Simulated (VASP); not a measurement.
Here is a VASP 6.6.1 calculation.

The input INCAR:

```
  ALGO = Normal
  DIPOL = 0.5 0.5 0.309
  EDIFF = 1E-6
  ENCUT = 520
  GGA = PE
  GGA_COMPAT = False
  IDIPOL = 3
  ISIF = 2
  ISMEAR = 0
  LASPH = True
  LCHARG = False
  LDIPOL = True
  LORBIT = 11
  LORBMOM = True
  LREAL = False
  LSORBIT = True
  LWAVE = False
  MAGMOM = 0 0 0 0 0 0 0 0 0
  NBANDS = 29
  NELM = 150
  PREC = Accurate
  SIGMA = 0.01
```

File KPOINTS:

```
k-points
0
Gamma
  6 6 1
```

The input POSCAR:

```
SiSeS
1.0
    3.3923958128      0.0000000000      0.0000000000
   -1.6961979064      2.9379009536      0.0000000000
    0.0000000000      0.0000000000     29.1716634352
Si S Se
1 1 1
Direct
    0.0000000000      0.0000000000      0.3102008458
    0.3333333333      0.6666666667      0.3544682641
    0.6666666667      0.3333333333      0.2608866117
```

Potentials or basis: VASP PAW PBE potentials, release 64 (Si, S, Se).

Run with:

```sh
$ cat potpaw_PBE.64/Si/POTCAR potpaw_PBE.64/S/POTCAR potpaw_PBE.64/Se/POTCAR > POTCAR
$ mpirun -np 1 vasp_ncl > vasp.out
```

Estimate the net moment.

0.00 μB per cell.

Estimate the largest force.

0.280 eV/Å.

Forces in eV/Å, atoms in the order of the input:
```
Si   0.000  0.000  0.098
S    0.000  0.000  0.182
Se   0.000  0.000 -0.280
```

Run time: the PBE single point with spin-orbit coupling behind this (3 atoms in its input) needed 6.7 min of wall time on one MPI rank of Intel Xeon Platinum 8375C (Ice Lake). The host was shared with other jobs.
